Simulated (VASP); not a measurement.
# GaN in VASP: single point with PBE

Aim: the single point of GaN with PBE.

Program: VASP 6.6.1. These are calculated values, not measurements. Logs are shortened: lines on timing, memory, paths and dates and some standing lists are left out, and cuts for length are marked.

**1. The cell of the first run**

The cell holds a slab with vacuum, 2 atoms: a = 3.259 Å, b = 3.259 Å, c = 21.320 Å, α = 90.00°, β = 90.00°, γ = 120.00°.

**2. Single point, PBE**

Input file INCAR:

```
SYSTEM = GaN
PREC = Accurate ; ENCUT = 520
EDIFF = 1E-6 ; ISMEAR = 0
SIGMA = 0.04 ; LREAL = .FALSE.
LASPH = .TRUE. ; NELM = 120
ALGO = Normal ; ISIF = 2
LWAVE = .FALSE. ; LCHARG = .TRUE.
LDIPOL = .TRUE. ; IDIPOL = 3
DIPOL = 0.5 0.5 0.641 ; GGA = PE
LELF = .TRUE. ; LVHAR = .TRUE.
LVACPOTAV = .TRUE. ; NBANDS = 16
GGA_COMPAT = .FALSE. ; NELMDL = -8
```

Input file KPOINTS:

```
regular mesh
0
G
  12 12 1
  0 0 0
```

Input file POSCAR:

```
GaN
1.0
    3.2593039841      0.0000000000      0.0000000000
   -1.6296519921      2.8226400489      0.0000000000
    0.0000000000      0.0000000000     21.3200000000
Ga N
1 1
Direct
    0.3333333333      0.6666666667      0.6400378144
    0.0000000000      0.0000000000      0.6422699580
```

Potentials or basis: VASP PAW PBE potentials, release 64 (Ga_d, N).

Command:

```console
$ cat potpaw_PBE.64/Ga_d/POTCAR potpaw_PBE.64/N/POTCAR > POTCAR
$ mpirun -np 1 vasp_std > vasp.out
```

OUTCAR:

```text
SYSTEM = GaN
   PREC = Accurate
   ENCUT = 520
   EDIFF = 1E-6
   ISMEAR = 0
   LREAL = .FALSE.
   LASPH = .TRUE.
   NELM = 120
   ISIF = 2
   GGA = PE
   NELMDL = -8

 ion  position               nearest neighbor table
   1  0.333  0.667  0.640-   2 1.88   2 1.88   2 1.88
   2  0.000  0.000  0.642-   1 1.88   1 1.88   1 1.88

  LATTYP: Found a hexagonal cell.
 ALAT       =     3.2593039841
 C/A-ratio  =     6.5412738744

  Lattice vectors:

 A1 = (   3.2593039841,   0.0000000000,   0.0000000000)
 A2 = (  -1.6296519921,   2.8226400489,   0.0000000000)
 A3 = (   0.0000000000,   0.0000000000,  21.3200000000)

Analysis of symmetry for initial positions (statically):
=====================================================================
 Subroutine PRICEL returns:
 Original cell was already a primitive cell.

 Routine SETGRP: Setting up the symmetry group for a
 hexagonal supercell.

 Subroutine GETGRP returns: Found  6 space group operations
 (whereof  6 operations were pure point group operations)
 out of a pool of 24 trial point group operations.

The static configuration has the point symmetry C_3v.

Analysis of symmetry for dynamics (positions and initial velocities):
=====================================================================
 Subroutine PRICEL returns:
 Original cell was already a primitive cell.

 Routine SETGRP: Setting up the symmetry group for a
 hexagonal supercell.

 Subroutine GETGRP returns: Found  6 space group operations
 (whereof  6 operations were pure point group operations)
 out of a pool of 24 trial point group operations.

The dynamic configuration has the point symmetry C_3v.

 Subroutine INISYM returns: Found  6 space group operations
 (whereof  6 operations are pure point group operations),
 and found     1 'primitive' translations

----------------------------------------------------------------------------------------

                                     Primitive cell

  volume of cell :     196.1406

  direct lattice vectors                    reciprocal lattice vectors
     3.259303984  0.000000000  0.000000000     0.306813972  0.177139129  0.000000000
    -1.629651992  2.822640049  0.000000000     0.000000000  0.354278258  0.000000000
     0.000000000  0.000000000 21.320000000     0.000000000  0.000000000  0.046904315

  length of vectors
     3.259303984  3.259303984 21.320000000     0.354278258  0.354278258  0.046904315

  position of ions in fractional coordinates (direct lattice)
     0.333333333  0.666666667  0.640037814
     0.000000000  0.000000000  0.642269958

  ion indices of the primitive-cell ions
   primitive index   ion index
                 1           1
                 2           2

----------------------------------------------------------------------------------------

 KPOINTS: regular mesh

Automatic generation of k-mesh.
 Grid dimensions read from file:
 generate k-points for:   12   12    1

 Generating k-lattice:

  Cartesian coordinates                     Fractional coordinates (reciprocal lattice)
     0.025567831  0.014761594  0.000000000     0.083333333  0.000000000  0.000000000
     0.000000000  0.029523188  0.000000000     0.000000000  0.083333333  0.000000000
     0.000000000  0.000000000  0.046904315     0.000000000  0.000000000  1.000000000

  Length of vectors
     0.029523188  0.029523188  0.046904315

  Shift w.r.t. Gamma in fractional coordinates (k-lattice)
     0.000000000  0.000000000  0.000000000

 Subroutine IBZKPT returns following result:
 ===========================================

 Found     19 irreducible k-points:

 Following reciprocal coordinates:
            Coordinates               Weight
  0.000000  0.000000  0.000000      1.000000
  0.083333  0.000000  0.000000      6.000000
  0.166667  0.000000  0.000000      6.000000
  0.250000  0.000000  0.000000      6.000000
  0.333333  0.000000  0.000000      6.000000
  0.416667  0.000000  0.000000      6.000000
[... 11 lines left out ...]
  0.333333  0.250000  0.000000     12.000000
  0.333333  0.333333  0.000000      2.000000
   k-points           NKPTS =     19   k-points in BZ     NKDIM =     19   number of bands    NBANDS=     16
   number of dos      NEDOS =    301   number of ions     NIONS =      2
   total plane-waves  NPLWV =  92160
   dimension x,y,z NGX =    24 NGY =   24 NGZ =  160
   dimension x,y,z NGXF=    48 NGYF=   48 NGZF=  320
   ions per type =               1   1
   NGX,Y,Z   is equivalent  to a cutoff of  12.24, 12.24, 12.48 a.u.
   NGXF,Y,Z  is equivalent  to a cutoff of  24.48, 24.48, 24.95 a.u.
 SYSTEM =  GaN
   PREC   = accura    normal or accurate (medium, high low for compatibility)
   ISTART =      0    job   : 0-new  1-cont  2-samecut
   ICHARG =      2    charge: 1-file 2-atom 10-const
   ISPIN  =      1    spin polarized calculation?
   LNONCOLLINEAR =      F non collinear calculations
   LSORBIT =      F    spin-orbit coupling
   LASPH  =      T    aspherical Exc in radial PAW
   ENCUT  =  520.0 eV  38.22 Ry    6.18 a.u.   6.06  6.06 39.64*2*pi/ulx,y,z
   NELM   =    120;   NELMIN=  2; NELMDL= -8     # of ELM steps
   EDIFF  = 0.1E-05   stopping-criterion for ELM
   LREAL  =      F    real-space projection
   EDIFFG = 0.1E-04   stopping-criterion for IOM
   NSW    =      0    number of steps for IOM
   IBRION =     -1    ionic relax: 0-MD 1-quasi-New 2-CG
   NFREE  =      0    steps in history (QN), initial steepest desc. (CG)
   ISIF   =      2    stress and relaxation
   ISYM   =      2    0-nonsym 1-usesym 2-fastsym
   POTIM  = 0.5000    time-step for ionic-motion
   TEBEG  =    0.0;   TEEND  =   0.0 temperature during run
   PSTRESS=    0.0 pullay stress
   NELECT =      18.0000    total number of electrons
   NUPDOWN=      -1.0000    fix difference up-down
   EMIN   =  10.00;   EMAX   =-10.00  energy-range for DOS
   EFERMI =   0.00;   METHOD = LEGACY
   ISMEAR =     0;   SIGMA  =   0.04  broadening in eV -4-tet -1-fermi 0-gaus
   EFERMI_NEDOS =   21; number of points for ismear=-14 and -15
   IALGO  =     38    algorithm
   IMIX   =      4    mixing-type and parameters
     AMIX     =   0.40;   BMIX     =  1.00
     AMIX_MAG =   1.60;   BMIX_MAG =  1.00
  volume/ion in A,a.u.               =      98.07       661.81
  Fermi-wavevector in a.u.,A,eV,Ry     =   0.738431  1.395432  7.418986  0.545280
  Thomas-Fermi vector in A             =   1.832352
   LORBIT       =      0    0 simple, 1 ext, 2 COOP (PROOUT), +10 PAW based schemes
   GGA     = PE    functional components
   LHFCALC =     F    Hartree Fock is set to
   AEXX    =    0.0000 exact exchange contribution
   IVDW    =     0    specifies the selected vdW correction
   LEPSILON=     F    determine dielectric tensor
   LRPA    =     F    only Hartree local field effects (RPA)
 non-spin polarized calculation
 Gauss-broadening in eV      SIGMA  =   0.04
  energy-cutoff  :      520.00
  volume of cell :      196.14
 maximum number of plane-waves:      5358
   NGX = 13   NGY = 13   NGZ = 79

 number of electron      18.0000002 magnetization

 dipolmoment           0.000000      0.000000      0.013696 electrons x Angstroem

 Free energy of the ion-electron system (eV)
  ---------------------------------------------------
  ext. energy  EPLUGINS =         0.00000000
  ---------------------------------------------------
  free energy    TOTEN  =       -11.42729737 eV

  energy without entropy =      -11.42729737  energy(sigma->0) =      -11.42729737

 E-fermi :  -3.9081     XC(G=0):  -2.0502

 val. band max:       -4.1112237775   @ k =   0.3333   0.3333   0.0000
 cond. band min:      -2.2284292970   @ k =   0.0000   0.0000   0.0000
 fundamental gap:      1.8827944805
 Fermi energy:        -3.9081434712

 k-point     1 :       0.0000    0.0000    0.0000
  band No.  band energies     occupation
      1     -19.2090      2.00000
      2     -17.5324      2.00000
      3     -17.5324      2.00000
      4     -17.3499      2.00000
      5     -17.3499      2.00000
      6     -16.6466      2.00000
[... 8 lines left out ...]
     15       2.8896      0.00000
     16       3.2610      0.00000

 k-point     2 :       0.0833    0.0000    0.0000
  band No.  band energies     occupation
      1     -19.1623      2.00000
      2     -17.5378      2.00000
      3     -17.5155      2.00000
      4     -17.3570      2.00000
      5     -17.3509      2.00000
      6     -16.6062      2.00000
[... 8 lines left out ...]
     15       3.0343      0.00000
     16       3.3239      0.00000

 k-point     3 :       0.1667    0.0000    0.0000
  band No.  band energies     occupation
      1     -19.0394      2.00000
      2     -17.5468      2.00000
      3     -17.4689      2.00000
      4     -17.3763      2.00000
      5     -17.3535      2.00000
      6     -16.4806      2.00000
[... 8 lines left out ...]
     15       3.4366      0.00000
     16       3.5159      0.00000

 k-point     4 :       0.2500    0.0000    0.0000
  band No.  band energies     occupation
      1     -18.8872      2.00000
      2     -17.5455      2.00000
      3     -17.4046      2.00000
      4     -17.4020      2.00000
      5     -17.3561      2.00000
      6     -16.2589      2.00000
[... 8 lines left out ...]
     15       3.8512      0.00000
     16       3.9559      0.00000
[... 229 lines left out ...]
 k-point    17 :       0.2500    0.2500    0.0000
  band No.  band energies     occupation
      1     -18.6362      2.00000
      2     -17.5489      2.00000
      3     -17.4362      2.00000
      4     -17.3833      2.00000
      5     -17.2845      2.00000
      6     -15.4697      2.00000
[... 8 lines left out ...]
     15       5.2601      0.00000
     16       5.5214      0.00000

 k-point    18 :       0.3333    0.2500    0.0000
  band No.  band energies     occupation
      1     -18.5977      2.00000
      2     -17.5457      2.00000
      3     -17.4393      2.00000
      4     -17.3903      2.00000
      5     -17.2732      2.00000
      6     -15.2442      2.00000
[... 8 lines left out ...]
     15       6.2045      0.00000
     16       6.2573      0.00000

 k-point    19 :       0.3333    0.3333    0.0000
  band No.  band energies     occupation
      1     -18.5806      2.00000
      2     -17.5498      2.00000
      3     -17.4371      2.00000
      4     -17.3963      2.00000
      5     -17.2725      2.00000
      6     -15.1530      2.00000
[... 8 lines left out ...]
     15       6.8802      0.00000
     16       7.1207      0.00000

------------------------ aborting loop because EDIFF is reached ----------------------------------------

  FORCE on cell =-STRESS in cart. coord.  units (eV):
  Direction    XX          YY          ZZ          XY          YZ          ZX
  --------------------------------------------------------------------------------------
  -------------------------------------------------------------------------------------
  Total       -1.5461316     -1.5461316     -0.0207858      0.0000000      0.0000000      0.0000000
  in kB      -12.6295968    -12.6295968     -0.1697895      0.0000000      0.0000000      0.0000000
  external PRESSURE =      -8.4763277 kB  Pullay stress =       0.0000000 kB

 VOLUME and BASIS-vectors are now :
 -----------------------------------------------------------------------------
  energy-cutoff  :      520.00
  volume of cell :      196.14
      direct lattice vectors                 reciprocal lattice vectors
     3.259303984  0.000000000  0.000000000     0.306813972  0.177139129  0.000000000
    -1.629651992  2.822640049  0.000000000     0.000000000  0.354278258  0.000000000
     0.000000000  0.000000000 21.320000000     0.000000000  0.000000000  0.046904315

 POSITION                                       TOTAL-FORCE (eV/Angst)
 -----------------------------------------------------------------------------------
     -0.00000      1.88176     13.64561        -0.000000      0.000000      0.176663
      0.00000      0.00000     13.69320         0.000000     -0.000000     -0.176663
 -----------------------------------------------------------------------------------
    total drift:                               -0.000003      0.000003      0.000947

  FREE ENERGIE OF THE ION-ELECTRON SYSTEM (eV)
  ---------------------------------------------------
  free  energy   TOTEN  =       -11.4272973724 eV

  energy  without entropy=      -11.4272973724  energy(sigma->0) =      -11.42729737

 vacuum level on the upper side and lower side of the slab         1.341         1.071
```

Wall time 2.5 min (1 thread of Intel Xeon 8259CL, shared host); peak memory 0.31 GiB.

What came out:

* Free energy: -11.4273 eV
* Largest force: 0.177 eV/Å
* Band gap on the k mesh: 1.88 eV (least direct gap 2.29 eV)

Forces on the atoms (eV/Å):
```
Ga   0.000  0.000  0.177
N    0.000  0.000 -0.177
```

Levels at points of the mesh, in eV from the valence-band top:
```csv
k point,band 6,band 7,band 8,band 9,band 10,band 11,band 12,band 13
"(0.00, 0.00, 0.00)",-12.54,-2.44,-0.41,-0.41,1.88,4.73,5.12,5.56
"(0.50, 0.00, 0.00)",-11.37,-5.99,-2.07,-0.32,4.60,4.96,8.09,9.05
```
